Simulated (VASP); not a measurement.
# Al2O3 (P-6m2) in VASP: single point with PBEsol

Aim: the single point of Al2O3 with PBEsol.

Program: VASP 6.6.1. These are calculated values, not measurements. Logs are shortened: lines on timing, memory, paths and dates and some standing lists are left out, and cuts for length are marked.

### Step 1. The cell of the first run

Symmetry: P-6m2, No. 187, hexagonal system. Conventional cell: a = 2.884 Å, b = 2.884 Å, c = 9.337 Å, α = 90.00°, β = 90.00°, γ = 120.00°. Al (site symmetry 3m) has 6 O at 1.80 to 2.18 Å within 2.4 Å. Within 2.4 Å of O (site symmetry 3m) lie 3 Al at 1.80 Å. O (site symmetry -6m2) has 6 Al at 2.18 Å and 12 O at 2.66 to 2.88 Å within 2.9 Å.

### Step 2. Single point, PBEsol

INCAR reads:

```
SYSTEM = Al2O3
PREC = Accurate
ENCUT = 600
EDIFF = 1E-6
ISMEAR = 0
SIGMA = 0.01
LREAL = .FALSE.
LASPH = .TRUE.
NELM = 120
ALGO = Normal
ISIF = 2
LWAVE = .FALSE.
LCHARG = .TRUE.
GGA = PS
LELF = .TRUE.
LVHAR = .TRUE.
NBANDS = 20
GGA_COMPAT = .FALSE.
```

KPOINTS reads:

```
Automatic mesh
0
G
  9 9 3
  0 0 0
```

POSCAR reads:

```
Al2O3
1.0
    2.8843249500      0.0000000000      0.0000000000
   -1.4421624700      2.4978986800      0.0000000000
    0.0000000000      0.0000000000      9.3367544600
Al O
2 3
Direct
    0.0000000000      0.0000000000      0.1499923300
    0.0000000000      0.0000000000      0.8500076700
    0.3333333333      0.6666666667      0.2223169200
    0.6666666667      0.3333333333      0.0000000000
    0.3333333333      0.6666666667      0.7776830800
```

Potentials or basis: VASP PAW PBE potentials, release 64 (Al, O).

On the command line:

```
$ cat potpaw_PBE.64/Al/POTCAR potpaw_PBE.64/O/POTCAR > POTCAR
$ mpirun -np 1 vasp_std > vasp.out
```

OUTCAR:

```text
SYSTEM = Al2O3
   PREC = Accurate
   ENCUT = 600
   EDIFF = 1E-6
   ISMEAR = 0
   LREAL = .FALSE.
   LASPH = .TRUE.
   NELM = 120
   ISIF = 2
   GGA = PS

 ion  position               nearest neighbor table
   1  0.000  0.000  0.150-   3 1.80   3 1.80   3 1.80   4 2.18   4 2.18   4 2.18   2 2.80
   2  0.000  0.000  0.850-   5 1.80   5 1.80   5 1.80   4 2.18   4 2.18   4 2.18   1 2.80
   3  0.333  0.667  0.222-   1 1.80   1 1.80   1 1.80
   4  0.667  0.333  0.000-   1 2.18   2 2.18   1 2.18   2 2.18   1 2.18   2 2.18
   5  0.333  0.667  0.778-   2 1.80   2 1.80   2 1.80

  LATTYP: Found a hexagonal cell.
 ALAT       =     2.8843249500
 C/A-ratio  =     3.2370674670

  Lattice vectors:

 A1 = (   2.8843249500,   0.0000000000,   0.0000000000)
 A2 = (  -1.4421624700,   2.4978986800,   0.0000000000)
 A3 = (   0.0000000000,   0.0000000000,   9.3367544600)

Analysis of symmetry for initial positions (statically):
=====================================================================
 Subroutine PRICEL returns:
 Original cell was already a primitive cell.

 Routine SETGRP: Setting up the symmetry group for a
 hexagonal supercell.

 Subroutine GETGRP returns: Found 12 space group operations
 (whereof 12 operations were pure point group operations)
 out of a pool of 24 trial point group operations.

The static configuration has the point symmetry D_3h.

Analysis of symmetry for dynamics (positions and initial velocities):
=====================================================================
 Subroutine PRICEL returns:
 Original cell was already a primitive cell.

 Routine SETGRP: Setting up the symmetry group for a
 hexagonal supercell.

 Subroutine GETGRP returns: Found 12 space group operations
 (whereof 12 operations were pure point group operations)
 out of a pool of 24 trial point group operations.

The dynamic configuration has the point symmetry D_3h.

 Subroutine INISYM returns: Found 12 space group operations
 (whereof 12 operations are pure point group operations),
 and found     1 'primitive' translations

----------------------------------------------------------------------------------------

                                     Primitive cell

[... 91 lines left out ...]
   LSORBIT =      F    spin-orbit coupling
   LASPH  =      T    aspherical Exc in radial PAW
   ENCUT  =  600.0 eV  44.10 Ry    6.64 a.u.   5.76  5.76 18.65*2*pi/ulx,y,z
   NELM   =    120;   NELMIN=  2; NELMDL= -5     # of ELM steps
   EDIFF  = 0.1E-05   stopping-criterion for ELM
   LREAL  =      F    real-space projection
   EDIFFG = 0.1E-04   stopping-criterion for IOM
   NSW    =      0    number of steps for IOM
   IBRION =     -1    ionic relax: 0-MD 1-quasi-New 2-CG
   NFREE  =      0    steps in history (QN), initial steepest desc. (CG)
   ISIF   =      2    stress and relaxation
   ISYM   =      2    0-nonsym 1-usesym 2-fastsym
   POTIM  = 0.5000    time-step for ionic-motion
   TEBEG  =    0.0;   TEEND  =   0.0 temperature during run
   PSTRESS=    0.0 pullay stress
   NELECT =      24.0000    total number of electrons
   NUPDOWN=      -1.0000    fix difference up-down
   EMIN   =  10.00;   EMAX   =-10.00  energy-range for DOS
   EFERMI =   0.00;   METHOD = LEGACY
   ISMEAR =     0;   SIGMA  =   0.01  broadening in eV -4-tet -1-fermi 0-gaus
   EFERMI_NEDOS =   21; number of points for ismear=-14 and -15
   IALGO  =     38    algorithm
   IMIX   =      4    mixing-type and parameters
     AMIX     =   0.40;   BMIX     =  1.00
     AMIX_MAG =   1.60;   BMIX_MAG =  1.00
  volume/ion in A,a.u.               =      13.45        90.79
  Fermi-wavevector in a.u.,A,eV,Ry     =   1.161111  2.194181 18.343074  1.348178
  Thomas-Fermi vector in A             =   2.297686
   LORBIT       =      0    0 simple, 1 ext, 2 COOP (PROOUT), +10 PAW based schemes
   GGA     = PS    functional components
   LHFCALC =     F    Hartree Fock is set to
   AEXX    =    0.0000 exact exchange contribution
   IVDW    =     0    specifies the selected vdW correction
   LEPSILON=     F    determine dielectric tensor
   LRPA    =     F    only Hartree local field effects (RPA)
 non-spin polarized calculation
 Gauss-broadening in eV      SIGMA  =   0.01
  energy-cutoff  :      600.00
  volume of cell :       67.27
 maximum number of plane-waves:      2259
 NGX is ok and might be reduce to    24

 number of electron      23.9999993 magnetization

 Free energy of the ion-electron system (eV)
  ---------------------------------------------------
  ext. energy  EPLUGINS =         0.00000000
  ---------------------------------------------------
  free energy    TOTEN  =       -38.13946452 eV

  energy without entropy =      -38.13946452  energy(sigma->0) =      -38.13946452

 E-fermi :   0.8605     XC(G=0):  -8.6145

 val. band max:        0.8088496048   @ k =   0.1111   0.1111   0.0000
 cond. band min:       5.5426655080   @ k =   0.0000   0.0000   0.0000
 fundamental gap:      4.7338159032
 Fermi energy:         0.8604956317

 k-point     1 :       0.0000    0.0000    0.0000
  band No.  band energies     occupation
      1     -17.8494      2.00000
      2     -16.8143      2.00000
      3     -15.6105      2.00000
      4      -4.2011      2.00000
      5      -1.3294      2.00000
      6      -0.6845      2.00000
[... 541 lines left out ...]
     19      13.6434      0.00000
     20      13.8455      0.00000

------------------------ aborting loop because EDIFF is reached ----------------------------------------

  FORCE on cell =-STRESS in cart. coord.  units (eV):
  Direction    XX          YY          ZZ          XY          YZ          ZX
  --------------------------------------------------------------------------------------
  -------------------------------------------------------------------------------------
  Total       -1.3512037     -1.3512037     -0.9772512     -0.0000000     -0.0000000      0.0000000
  in kB      -32.1822535    -32.1822535    -23.2756510     -0.0000001     -0.0000000      0.0000000
  external PRESSURE =     -29.2133860 kB  Pullay stress =       0.0000000 kB

 VOLUME and BASIS-vectors are now :
 -----------------------------------------------------------------------------
  energy-cutoff  :      600.00
  volume of cell :       67.27
      direct lattice vectors                 reciprocal lattice vectors
     2.884324950  0.000000000  0.000000000     0.346701574  0.200168246  0.000000000
    -1.442162470  2.497898680  0.000000000     0.000000000  0.400336494  0.000000000
     0.000000000  0.000000000  9.336754460     0.000000000  0.000000000  0.107103598

 POSITION                                       TOTAL-FORCE (eV/Angst)
 -----------------------------------------------------------------------------------
      0.00000      0.00000      1.40044         0.000000     -0.000000     -0.085530
      0.00000      0.00000      7.93631         0.000000     -0.000000      0.085530
      0.00000      1.66527      2.07572        -0.000000      0.000000     -0.146044
      1.44216      0.83263      0.00000         0.000000     -0.000000      0.000000
      0.00000      1.66527      7.26104        -0.000000      0.000000      0.146044
 -----------------------------------------------------------------------------------
    total drift:                                0.000001     -0.000000      0.000000

  FREE ENERGIE OF THE ION-ELECTRON SYSTEM (eV)
  ---------------------------------------------------
  free  energy   TOTEN  =       -38.1394645171 eV

  energy  without entropy=      -38.1394645171  energy(sigma->0) =      -38.13946452
```

stdout:

```text
POSCAR found type information on POSCAR AlO
 POSCAR found :  2 types and       5 ions
 scaLAPACK will be used
 -----------------------------------------------------------------------------
|                                                                             |
|                                                                             |
|     You enforced a specific xc type in the INCAR file but a different       |
|     I HOPE YOU KNOW WHAT YOU ARE DOING!                                     |
|                                                                             |
 -----------------------------------------------------------------------------

 LDA part: xc-table for (Slater+PW92), standard interpolation
 POSCAR, INCAR and KPOINTS ok, starting setup
 FFT: planning ... GRIDC
 FFT: planning ... GRID_SOFT
 FFT: planning ... GRID
 WAVECAR not read
 entering main loop
```

Run time: 33 s. Hardware: 1 thread of AMD EPYC 7R13 (Zen 3), shared host; peak memory 0.17 GiB.

What came out:

```yaml
Free_energy: -38.1395 eV
Pressure: -2.9 GPa
Largest_force: 0.146 eV/Å
Band_gap_on_the_k_mesh: 4.73 eV (least direct gap 4.98 eV)
```

Forces in eV/Å, atoms in the order of the input:
```
Al   0.000  0.000 -0.086
Al   0.000  0.000  0.086
O    0.000  0.000 -0.146
O    0.000  0.000  0.000
O    0.000  0.000  0.146
```

Stress tensor (GPa, compression positive):
```
-3.22  0.00  0.00
 0.00 -3.22  0.00
 0.00  0.00 -2.33
```

Caveat: the PAW data sets were made with another functional, which shifts forces and pressure a little.
